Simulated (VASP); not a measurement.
# MgO (Fm-3m) in VASP: single point with PBEsol

Aim: the single point of MgO with PBEsol.

Program: VASP 6.6.1. These are calculated values, not measurements. Logs are shortened: lines on timing, memory, paths and dates and some standing lists are left out, and cuts for length are marked.

**1. The cell of the first run**

The structure is cubic, space group Fm-3m (No. 225). The conventional cell has a = 4.173 Å, b = 4.173 Å, c = 4.173 Å, α = 90.00°, β = 90.00°, γ = 90.00°. Mg (site symmetry m-3m) has 6 O at 2.09 Å within 2.8 Å. Within 2.8 Å of O (site symmetry m-3m) lie 6 Mg at 2.09 Å.

**2. Single point, PBEsol, non-collinear spin, zero start, spin-orbit coupling**

File INCAR:

```
PREC = Accurate ; ENCUT = 600
EDIFF = 1E-6 ; ISMEAR = 0
SIGMA = 0.01 ; LREAL = F
LASPH = T ; NELM = 200
ALGO = Normal ; ISIF = 2
LWAVE = F ; LCHARG = F
LNONCOLLINEAR = T ; MAGMOM = 0 0 0 0 0 0
LORBIT = 11 ; LSORBIT = T
GGA_COMPAT = F ; LORBMOM = T
GGA = PS ; NBANDS = 20
```

File KPOINTS:

```
Automatic mesh
0
Gamma
  8 8 8
```

File POSCAR:

```
MgO
1.0
    0.0000000000      2.0863042994      2.0863042994
    2.0863042994      0.0000000000      2.0863042994
    2.0863042994      2.0863042994      0.0000000000
Mg O
1 1
Direct
    0.0000000000      0.0000000000      0.0000000000
    0.5000000000      0.5000000000      0.5000000000
```

Potentials or basis: VASP PAW PBE potentials, release 64 (Mg, O).

The run is started by

```sh
cat potpaw_PBE.64/Mg/POTCAR potpaw_PBE.64/O/POTCAR > POTCAR
mpirun -np 1 vasp_ncl > vasp.out
```

OUTCAR:

```text
PREC = Accurate
   ENCUT = 600
   EDIFF = 1E-6
   ISMEAR = 0
   LREAL = F
   LASPH = T
   NELM = 200
   ISIF = 2
   LNONCOLLINEAR = T
   LORBIT = 11
   LSORBIT = T
   GGA = PS

 ion  position               nearest neighbor table
   1  0.000  0.000  0.000-   2 2.09   2 2.09   2 2.09   2 2.09   2 2.09   2 2.09
   2  0.500  0.500  0.500-   1 2.09   1 2.09   1 2.09   1 2.09   1 2.09   1 2.09

  LATTYP: Found a face centered cubic cell.
 ALAT       =     4.1726085988

  Lattice vectors:

 A1 = (   0.0000000000,   2.0863042994,   2.0863042994)
 A2 = (   2.0863042994,   0.0000000000,   2.0863042994)
 A3 = (   2.0863042994,   2.0863042994,   0.0000000000)

Analysis of symmetry for initial positions (statically):
=====================================================================
 Subroutine PRICEL returns:
 Original cell was already a primitive cell.

 Routine SETGRP: Setting up the symmetry group for a
 face centered cubic supercell.

 Subroutine GETGRP returns: Found 48 space group operations
 (whereof 48 operations were pure point group operations)
 out of a pool of 48 trial point group operations.

The static configuration has the point symmetry O_h .

Analysis of symmetry for dynamics (positions and initial velocities):
=====================================================================
 Subroutine PRICEL returns:
 Original cell was already a primitive cell.

 Routine SETGRP: Setting up the symmetry group for a
 face centered cubic supercell.

 Subroutine GETGRP returns: Found 48 space group operations
 (whereof 48 operations were pure point group operations)
 out of a pool of 48 trial point group operations.

The dynamic configuration has the point symmetry O_h .

Analysis of structural, dynamic, and magnetic symmetry:
=====================================================================
 Subroutine PRICEL returns:
 Original cell was already a primitive cell.

 Routine SETGRP: Setting up the symmetry group for a
 face centered cubic supercell.

 Subroutine GETGRP returns: Found 48 space group operations
 (whereof 48 operations were pure point group operations)
 out of a pool of 48 trial point group operations.

The overall configuration has the point symmetry O_h .

 Subroutine INISYM returns: Found 48 space group operations
 (whereof 48 operations are pure point group operations),
 and found     1 'primitive' translations

[... 731 lines left out ...]
 -----------------------------------------------------------------------------------
    total drift:                               -0.000000     -0.000000     -0.000000

  FREE ENERGIE OF THE ION-ELECTRON SYSTEM (eV)
  ---------------------------------------------------
  free  energy   TOTEN  =       -12.5082930758 eV

  energy  without entropy=      -12.5082930758  energy(sigma->0) =      -12.50829308

 orbital moment (x)

 # of ion     p       d       tot
 ----------------------------------------
  1         0.000   0.000   0.000
  2         0.000   0.000   0.000
 ----------------------------------------
            0.000   0.000   0.000

 orbital moment (y)

 # of ion     p       d       tot
 ----------------------------------------
  1         0.000  -0.000  -0.000
  2         0.000   0.000   0.000
 ----------------------------------------
            0.000  -0.000  -0.000

 orbital moment (z)

 # of ion     p       d       tot
 ----------------------------------------
  1        -0.000   0.000  -0.000
  2         0.000   0.000   0.000
 ----------------------------------------
           -0.000   0.000  -0.000

 Spin-Orbit-Coupling matrix elements

 Ion:    1  E_soc:     -0.0000383
 l=   1
     0.0000000    -0.0000064    -0.0000064
    -0.0000064     0.0000000    -0.0000064
    -0.0000064    -0.0000064     0.0000000
 l=   2
     0.0000000     0.0000000     0.0000000     0.0000000    -0.0000000
     0.0000000     0.0000000    -0.0000000     0.0000000    -0.0000000
     0.0000000    -0.0000000     0.0000000    -0.0000000     0.0000000
     0.0000000     0.0000000    -0.0000000     0.0000000    -0.0000000
    -0.0000000    -0.0000000     0.0000000    -0.0000000     0.0000000
 l=   3
     0.0000000     0.0000000     0.0000000     0.0000000     0.0000000     0.0000000     0.0000000
     0.0000000     0.0000000     0.0000000     0.0000000     0.0000000     0.0000000     0.0000000
     0.0000000     0.0000000     0.0000000     0.0000000     0.0000000     0.0000000     0.0000000
     0.0000000     0.0000000     0.0000000     0.0000000     0.0000000     0.0000000     0.0000000
     0.0000000     0.0000000     0.0000000     0.0000000     0.0000000     0.0000000     0.0000000
     0.0000000     0.0000000     0.0000000     0.0000000     0.0000000     0.0000000     0.0000000
     0.0000000     0.0000000     0.0000000     0.0000000     0.0000000     0.0000000     0.0000000

 Ion:    2  E_soc:     -0.0001649
 l=   1
     0.0000000    -0.0000275    -0.0000275
    -0.0000275     0.0000000    -0.0000275
    -0.0000275    -0.0000275     0.0000000
 l=   2
     0.0000000     0.0000000     0.0000000     0.0000000     0.0000000
     0.0000000     0.0000000     0.0000000     0.0000000     0.0000000
     0.0000000     0.0000000     0.0000000     0.0000000     0.0000000
     0.0000000     0.0000000     0.0000000     0.0000000     0.0000000
     0.0000000     0.0000000     0.0000000     0.0000000     0.0000000
 l=   3
     0.0000000     0.0000000     0.0000000     0.0000000     0.0000000     0.0000000     0.0000000
     0.0000000     0.0000000     0.0000000     0.0000000     0.0000000     0.0000000     0.0000000
     0.0000000     0.0000000     0.0000000     0.0000000     0.0000000     0.0000000     0.0000000
     0.0000000     0.0000000     0.0000000     0.0000000     0.0000000     0.0000000     0.0000000
     0.0000000     0.0000000     0.0000000     0.0000000     0.0000000     0.0000000     0.0000000
     0.0000000     0.0000000     0.0000000     0.0000000     0.0000000     0.0000000     0.0000000
     0.0000000     0.0000000     0.0000000     0.0000000     0.0000000     0.0000000     0.0000000

 total charge

# of ion       s       p       d       tot
------------------------------------------
    1        0.154   0.190   0.086   0.430
    2        1.534   3.559   0.000   5.093
--------------------------------------------------
tot          1.688   3.750   0.086   5.524

 magnetization (x)

# of ion       s       p       d       tot
------------------------------------------
    1        0.000   0.000   0.000   0.000
    2        0.000   0.000   0.000   0.000
--------------------------------------------------
tot          0.000   0.000   0.000   0.000

 magnetization (y)

# of ion       s       p       d       tot
------------------------------------------
    1       -0.000  -0.000  -0.000  -0.000
    2        0.000   0.000   0.000   0.000
--------------------------------------------------
tot          0.000   0.000  -0.000   0.000

 magnetization (z)

# of ion       s       p       d       tot
------------------------------------------
    1        0.000   0.000   0.000   0.000
    2       -0.000   0.000   0.000  -0.000
--------------------------------------------------
tot         -0.000   0.000   0.000   0.000
```

stdout:

```text
POSCAR found type information on POSCAR MgO
 POSCAR found :  2 types and       2 ions
 scaLAPACK will be used
 -----------------------------------------------------------------------------
|                                                                             |
|                                                                             |
|     You enforced a specific xc type in the INCAR file but a different       |
|     I HOPE YOU KNOW WHAT YOU ARE DOING!                                     |
|                                                                             |
 -----------------------------------------------------------------------------

 LDA part: xc-table for (Slater+PW92), standard interpolation
 POSCAR, INCAR and KPOINTS ok, starting setup
 FFT: planning ... GRIDC
 FFT: planning ... GRID_SOFT
 FFT: planning ... GRID
 WAVECAR not read
 entering main loop
```

Run time: 41 s. Hardware: 1 thread of Intel Xeon 8259CL, shared host; peak memory 0.2 GiB.

Results:

* Free energy: -12.5083 eV
* Pressure: 4.2 GPa
* Net moment: 0.00 μB per cell
* Valence electrons inside the program's atomic spheres: Mg 0.43; O 5.09

Moments on the atoms (μB; x, y, z):
```
Mg  0.00 0.00 0.00
O   0.00 0.00 0.00
```

Caveat: the cell stands under pressure; the PAW data sets were made with another functional, which shifts forces and pressure a little.
